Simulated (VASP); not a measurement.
Set up this calculation in VASP 6.6.1, as the native input.

* Task: G0W0 quasiparticle levels
* Functional: r2SCAN
* Potentials or basis: VASP PAW PBE potentials, release 64 (In_d_GW, P_GW)
* Cutoff: 500 eV
* k mesh: 4 × 4 × 4
* Occupations: gaussian, width 0.01 eV
* Spin: no spin polarisation
* Dipole correction: no
* GW scheme: G0W0
* GW iterations: 1
* Cutoff of the response function: 150
* Frequency points: 96
* Empty bands: 68
* Further INCAR settings: ALGO = EVGW0; EDIFF = 1e-08; NBANDS = 77

Crystal: InP.

```
In P
1.0
     0.00000    2.95381    2.95381
     2.95381    0.00000    2.95381
     2.95381    2.95381    0.00000
In P
1 1
Direct
  0.00000 0.00000 0.00000
  0.25000 0.25000 0.25000
```

The input as run:

POSCAR

```
InP
1.0
    0.0000000000      2.9538133435      2.9538133435
    2.9538133435      0.0000000000      2.9538133435
    2.9538133435      2.9538133435      0.0000000000
In P
1 1
Direct
    0.0000000000      0.0000000000      0.0000000000
    0.2500000000      0.2500000000      0.2500000000
```

INCAR.step1

```
PREC = Accurate
ENCUT = 500
EDIFF = 1E-8
ISMEAR = 0
SIGMA = 0.01
LREAL = F
LASPH = T
NELM = 60
ALGO = Normal
LWAVE = T
LCHARG = F
METAGGA = R2SCAN
LMIXTAU = T
```

INCAR.step2

```
PREC = Accurate
ENCUT = 500
EDIFF = 1E-8
ISMEAR = 0
SIGMA = 0.01
LREAL = F
LASPH = T
NELM = 1
ALGO = Exact
LWAVE = T
LCHARG = F
METAGGA = R2SCAN
LMIXTAU = T
NBANDS = 77
LOPTICS = T
ISTART = 1
```

INCAR.step3

```
PREC = Accurate
ENCUT = 500
EDIFF = 1E-8
ISMEAR = 0
SIGMA = 0.01
LREAL = F
LASPH = T
ALGO = EVGW0
LWAVE = F
LCHARG = F
METAGGA = R2SCAN
LMIXTAU = T
NELMGW = 1
NBANDS = 77
ENCUTGW = 150.0
NOMEGA = 96
PRECFOCK = Fast
ISTART = 1
NBANDSGW = 17
OMEGAMAX = 20
```

KPOINTS

```
regular mesh
0
Gamma
  4 4 4
```

Potentials or basis: VASP PAW PBE potentials, release 64 (In_d_GW, P_GW).

Command:

```console
$ cat potpaw_PBE.64/In_d_GW/POTCAR potpaw_PBE.64/P_GW/POTCAR > POTCAR
$ cp INCAR.step1 INCAR
$ mpirun -np 1 vasp_std > vasp.out
$ cp INCAR.step2 INCAR
$ mpirun -np 1 vasp_std > vasp.out
$ cp INCAR.step3 INCAR
$ mpirun -np 1 vasp_std > vasp.out
```

Results of the run:

| Property | Result |
| --- | --- |
| Quasiparticle gap | 1.26 eV |
| Least direct quasiparticle gap | 1.26 eV |
| Band gap of the starting levels on the mesh | 1.01 eV |
| Least direct gap of the starting levels on the mesh | 1.01 eV |

Caveat: the k points lie up to 0.46 Å⁻¹ apart; bands, screening cutoff and mesh are small and nothing is extrapolated, so the quasiparticle values aren't converged; spin-orbit coupling is left out, which moves the levels of the heavy elements.

Wall time 3.6 min on 1 thread of AMD EPYC 9R45 (Zen 5) (shared host), peak memory 0.55 GiB.
